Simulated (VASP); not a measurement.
# FePt (P4/mmm) in VASP: single point with PBE

Aim: the single point of FePt with PBE.

Program: VASP 6.6.1. These are calculated values, not measurements. Logs are shortened: lines on timing, memory, paths and dates and some standing lists are left out, and cuts for length are marked.

**1. The cell of the first run**

It takes space group P4/mmm (No. 123, tetragonal). The conventional cell has a = 2.729 Å, b = 2.729 Å, c = 3.766 Å, α = 90.00°, β = 90.00°, γ = 90.00°. Fe (site symmetry 4/mmm) has 8 Pt at 2.70 Å and 4 Fe at 2.73 Å within 3.6 Å. Pt (site symmetry 4/mmm) has 8 Fe at 2.70 Å and 4 Pt at 2.73 Å within 3.6 Å.

**2. Single point, PBE, collinear spin, ferromagnetic start**

INCAR reads:

```
  PREC = Accurate
  ENCUT = 520
  EDIFF = 1E-6
  ISMEAR = 0
  SIGMA = 0.1
  LREAL = False
  LASPH = True
  NELM = 150
  ALGO = Normal
  ISIF = 2
  LWAVE = False
  LCHARG = False
  ISPIN = 2
  MAGMOM = 3.28 0.44
  LORBIT = 11
  LMAXMIX = 4
  GGA = PE
  NBANDS = 20
```

KPOINTS reads:

```
regular mesh
0
Gamma
  16 16 12
```

POSCAR reads:

```
FePt
1.0
    2.7290155846      0.0000000000      0.0000000000
    0.0000000000      2.7290155846      0.0000000000
    0.0000000000      0.0000000000      3.7664256106
Fe Pt
1 1
Direct
    0.0000000000      0.0000000000      0.0000000000
    0.5000000000      0.5000000000      0.5000000000
```

Potentials or basis: VASP PAW PBE potentials, release 64 (Fe, Pt).

Started as:

```bash
cat potpaw_PBE.64/Fe/POTCAR potpaw_PBE.64/Pt/POTCAR > POTCAR
mpirun -np 1 vasp_std > vasp.out
```

OUTCAR:

```text
PREC = Accurate
   ENCUT = 520
   EDIFF = 1E-6
   ISMEAR = 0
   LREAL = False
   LASPH = True
   NELM = 150
   ISIF = 2
   ISPIN = 2
   LORBIT = 11
   GGA = PE

 ion  position               nearest neighbor table
   1  0.000  0.000  0.000-   2 2.70   2 2.70   2 2.70   2 2.70   2 2.70   2 2.70   2 2.70   2 2.70

   2  0.500  0.500  0.500-   1 2.70   1 2.70   1 2.70   1 2.70   1 2.70   1 2.70   1 2.70   1 2.70

  LATTYP: Found a simple tetragonal cell.
 ALAT       =     2.7290155846
 C/A-ratio  =     1.3801407481

  Lattice vectors:

 A1 = (   2.7290155846,   0.0000000000,   0.0000000000)
 A2 = (   0.0000000000,   2.7290155846,   0.0000000000)
 A3 = (   0.0000000000,   0.0000000000,   3.7664256106)

Analysis of symmetry for initial positions (statically):
=====================================================================
 Subroutine PRICEL returns:
 Original cell was already a primitive cell.

 Routine SETGRP: Setting up the symmetry group for a
 simple tetragonal supercell.

 Subroutine GETGRP returns: Found 16 space group operations
 (whereof 16 operations were pure point group operations)
 out of a pool of 16 trial point group operations.

The static configuration has the point symmetry D_4h.

Analysis of symmetry for dynamics (positions and initial velocities):
=====================================================================
 Subroutine PRICEL returns:
 Original cell was already a primitive cell.

 Routine SETGRP: Setting up the symmetry group for a
 simple tetragonal supercell.

 Subroutine GETGRP returns: Found 16 space group operations
 (whereof 16 operations were pure point group operations)
 out of a pool of 16 trial point group operations.

The dynamic configuration has the point symmetry D_4h.

Analysis of structural, dynamic, and magnetic symmetry:
=====================================================================
 Subroutine PRICEL returns:
 Original cell was already a primitive cell.

 Routine SETGRP: Setting up the symmetry group for a
 simple tetragonal supercell.

 Subroutine GETGRP returns: Found 16 space group operations
 (whereof 16 operations were pure point group operations)
 out of a pool of 16 trial point group operations.

The overall configuration has the point symmetry D_4h.

 Subroutine INISYM returns: Found 16 space group operations
 (whereof 16 operations are pure point group operations),
 and found     1 'primitive' translations

----------------------------------------------------------------------------------------

                                     Primitive cell

  volume of cell :      28.0506

  direct lattice vectors                    reciprocal lattice vectors
     2.729015585  0.000000000  0.000000000     0.366432499  0.000000000  0.000000000
     0.000000000  2.729015585  0.000000000     0.000000000  0.366432499  0.000000000
     0.000000000  0.000000000  3.766425611     0.000000000  0.000000000  0.265503717

  length of vectors
     2.729015585  2.729015585  3.766425611     0.366432499  0.366432499  0.265503717

  position of ions in fractional coordinates (direct lattice)
     0.000000000  0.000000000  0.000000000
     0.500000000  0.500000000  0.500000000

  ion indices of the primitive-cell ions
   primitive index   ion index
                 1           1
                 2           2

----------------------------------------------------------------------------------------

 KPOINTS: regular mesh

Automatic generation of k-mesh.
 Grid dimensions read from file:
 generate k-points for:   16   16   12

 Generating k-lattice:

  Cartesian coordinates                     Fractional coordinates (reciprocal lattice)
     0.022902031  0.000000000  0.000000000     0.062500000  0.000000000  0.000000000
     0.000000000  0.022902031  0.000000000     0.000000000  0.062500000  0.000000000
     0.000000000  0.000000000  0.022125310     0.000000000  0.000000000  0.083333333

  Length of vectors
     0.022902031  0.022902031  0.022125310

  Shift w.r.t. Gamma in fractional coordinates (k-lattice)
     0.000000000  0.000000000  0.000000000

 Subroutine IBZKPT returns following result:
 ===========================================

 Found    315 irreducible k-points:

 Following reciprocal coordinates:
            Coordinates               Weight
  0.000000  0.000000  0.000000      1.000000
  0.062500  0.000000  0.000000      4.000000
  0.125000  0.000000  0.000000      4.000000
  0.187500  0.000000  0.000000      4.000000
  0.250000  0.000000  0.000000      4.000000
  0.312500  0.000000  0.000000      4.000000
[... 16 lines left out ...]
  0.437500  0.125000  0.000000      8.000000
  0.500000  0.125000  0.000000      4.000000
 [... further k-points ...]
   k-points           NKPTS =    315   k-points in BZ     NKDIM =    315   number of bands    NBANDS=     20
   number of dos      NEDOS =    301   number of ions     NIONS =      2
   total plane-waves  NPLWV =  11200
   dimension x,y,z NGX =    20 NGY =   20 NGZ =   28
   dimension x,y,z NGXF=    40 NGYF=   40 NGZF=   56
   ions per type =               1   1
   NGX,Y,Z   is equivalent  to a cutoff of  12.18, 12.18, 12.36 a.u.
   NGXF,Y,Z  is equivalent  to a cutoff of  24.37, 24.37, 24.72 a.u.
 SYSTEM =  unknown system
   PREC   = accura    normal or accurate (medium, high low for compatibility)
   ISTART =      0    job   : 0-new  1-cont  2-samecut
   ICHARG =      2    charge: 1-file 2-atom 10-const
   ISPIN  =      2    spin polarized calculation?
   LNONCOLLINEAR =      F non collinear calculations
   LSORBIT =      F    spin-orbit coupling
   LASPH  =      T    aspherical Exc in radial PAW
   ENCUT  =  520.0 eV  38.22 Ry    6.18 a.u.   5.07  5.07  7.00*2*pi/ulx,y,z
   NELM   =    150;   NELMIN=  2; NELMDL= -5     # of ELM steps
   EDIFF  = 0.1E-05   stopping-criterion for ELM
   LREAL  =      F    real-space projection
   EDIFFG = 0.1E-04   stopping-criterion for IOM
   NSW    =      0    number of steps for IOM
   IBRION =     -1    ionic relax: 0-MD 1-quasi-New 2-CG
   NFREE  =      0    steps in history (QN), initial steepest desc. (CG)
   ISIF   =      2    stress and relaxation
   ISYM   =      2    0-nonsym 1-usesym 2-fastsym
   POTIM  = 0.5000    time-step for ionic-motion
   TEBEG  =    0.0;   TEEND  =   0.0 temperature during run
   PSTRESS=    0.0 pullay stress
   NELECT =      18.0000    total number of electrons
   NUPDOWN=      -1.0000    fix difference up-down
   EMIN   =  10.00;   EMAX   =-10.00  energy-range for DOS
   EFERMI =   0.00;   METHOD = LEGACY
   ISMEAR =     0;   SIGMA  =   0.10  broadening in eV -4-tet -1-fermi 0-gaus
   EFERMI_NEDOS =   21; number of points for ismear=-14 and -15
   IALGO  =     38    algorithm
   IMIX   =      4    mixing-type and parameters
     AMIX     =   0.40;   BMIX     =  1.00
     AMIX_MAG =   1.60;   BMIX_MAG =  1.00
  volume/ion in A,a.u.               =      14.03        94.65
  Fermi-wavevector in a.u.,A,eV,Ry     =   1.412056  2.668399 27.128678  1.993902
  Thomas-Fermi vector in A             =   2.533844
   LORBIT       =     11    0 simple, 1 ext, 2 COOP (PROOUT), +10 PAW based schemes
   GGA     = PE    functional components
   LHFCALC =     F    Hartree Fock is set to
   AEXX    =    0.0000 exact exchange contribution
   IVDW    =     0    specifies the selected vdW correction
   LEPSILON=     F    determine dielectric tensor
   LRPA    =     F    only Hartree local field effects (RPA)
 spin polarized calculation
 Gauss-broadening in eV      SIGMA  =   0.10
  energy-cutoff  :      520.00
  volume of cell :       28.05
 maximum number of plane-waves:       776
   NGX = 11   NGY = 11   NGZ = 15

 number of electron      17.9999989 magnetization       3.2894784

 Free energy of the ion-electron system (eV)
  ---------------------------------------------------
  ext. energy  EPLUGINS =         0.00000000
  ---------------------------------------------------
  free energy    TOTEN  =       -14.80979566 eV

  energy without entropy =      -14.80378514  energy(sigma->0) =      -14.80679040

 E-fermi :   8.4700     XC(G=0): -12.9629

 val. band max:        8.4615147842   @ k =   0.5000   0.4375   0.0000
 cond. band min:       8.4796968859   @ k =   0.2500   0.0000   0.4167
 fundamental gap:      0.0181821017
 Fermi energy:         8.4699772620

 spin component 1

 k-point     1 :       0.0000    0.0000    0.0000
  band No.  band energies     occupation
      1      -0.9845      1.00000
      2       2.2385      1.00000
      3       2.4196      1.00000
      4       5.0922      1.00000
      5       5.0922      1.00000
      6       5.5346      1.00000
[... 12 lines left out ...]
     19      29.9445      0.00000
     20      29.9445      0.00000
[... 507 lines left out ...]
 k-point    24 :       0.5000    0.1250    0.0000
  band No.  band energies     occupation
      1       2.8746      1.00000
      2       3.5770      1.00000
      3       3.7488      1.00000
      4       4.0377      1.00000
      5       4.5566      1.00000
      6       5.0643      1.00000
[... 12 lines left out ...]
     19      30.0820      0.00000
     20      31.4869      0.00000

 [... further k-points ...]

 spin component 2

 k-point     1 :       0.0000    0.0000    0.0000
  band No.  band energies     occupation
      1      -0.8548      1.00000
      2       2.7985      1.00000
      3       2.8115      1.00000
      4       6.1875      1.00000
      5       6.1875      1.00000
      6       7.6757      1.00000
[... 12 lines left out ...]
     19      30.0507      0.00000
     20      30.0507      0.00000
[... 507 lines left out ...]
 k-point    24 :       0.5000    0.1250    0.0000
  band No.  band energies     occupation
      1       3.0309      1.00000
      2       3.9039      1.00000
      3       4.3192      1.00000
      4       4.4002      1.00000
      5       5.8829      1.00000
      6       6.4984      1.00000
[... 12 lines left out ...]
     19      30.7087      0.00000
     20      31.8396      0.00000

 [... further k-points ...]

------------------------ aborting loop because EDIFF is reached ----------------------------------------

  FORCE on cell =-STRESS in cart. coord.  units (eV):
  Direction    XX          YY          ZZ          XY          YZ          ZX
  --------------------------------------------------------------------------------------
  -------------------------------------------------------------------------------------
  Total       -0.0871941     -0.0871941     -0.0673405      0.0000000      0.0000000      0.0000000
  in kB       -4.9803084     -4.9803084     -3.8463187      0.0000000      0.0000000      0.0000000
  external PRESSURE =      -4.6023118 kB  Pullay stress =       0.0000000 kB

 VOLUME and BASIS-vectors are now :
 -----------------------------------------------------------------------------
  energy-cutoff  :      520.00
  volume of cell :       28.05
      direct lattice vectors                 reciprocal lattice vectors
     2.729015585  0.000000000  0.000000000     0.366432499  0.000000000  0.000000000
     0.000000000  2.729015585  0.000000000     0.000000000  0.366432499  0.000000000
     0.000000000  0.000000000  3.766425611     0.000000000  0.000000000  0.265503717

 POSITION                                       TOTAL-FORCE (eV/Angst)
 -----------------------------------------------------------------------------------
      0.00000      0.00000      0.00000         0.000000      0.000000      0.000000
      1.36451      1.36451      1.88321         0.000000      0.000000      0.000000
 -----------------------------------------------------------------------------------
    total drift:                               -0.000000      0.000000      0.000000

  FREE ENERGIE OF THE ION-ELECTRON SYSTEM (eV)
  ---------------------------------------------------
  free  energy   TOTEN  =       -14.8097956611 eV

  energy  without entropy=      -14.8037851362  energy(sigma->0) =      -14.80679040

 total charge

# of ion       s       p       d       tot
------------------------------------------
    1        0.403   0.437   6.111   6.951
    2        0.707   0.646   8.047   9.400
--------------------------------------------------
tot          1.110   1.084  14.157  16.352

 magnetization (x)

# of ion       s       p       d       tot
------------------------------------------
    1        0.005  -0.007   2.949   2.947
    2       -0.025  -0.067   0.416   0.323
--------------------------------------------------
tot         -0.020  -0.074   3.365   3.270
```

Run time: 4.5 min. Hardware: 1 thread of Intel Xeon Platinum 8175M at 2.50GHz (Skylake/Cascade Lake), shared host; peak memory 0.36 GiB.

What came out:

| Property | Result |
| --- | --- |
| Free energy | -14.8098 eV |
| Pressure | -0.5 GPa |
| Net moment | 3.29 μB per cell |
| Site moments | Fe +2.95; Pt +0.32 μB |
| Valence electrons inside the program's atomic spheres | Fe 6.95; Pt 9.40 |

Stress tensor (GPa, compression positive):
```
-0.50  0.00  0.00
 0.00 -0.50  0.00
 0.00  0.00 -0.38
```

Caveat: spin-orbit coupling is left out, which moves the levels of the heavy elements.
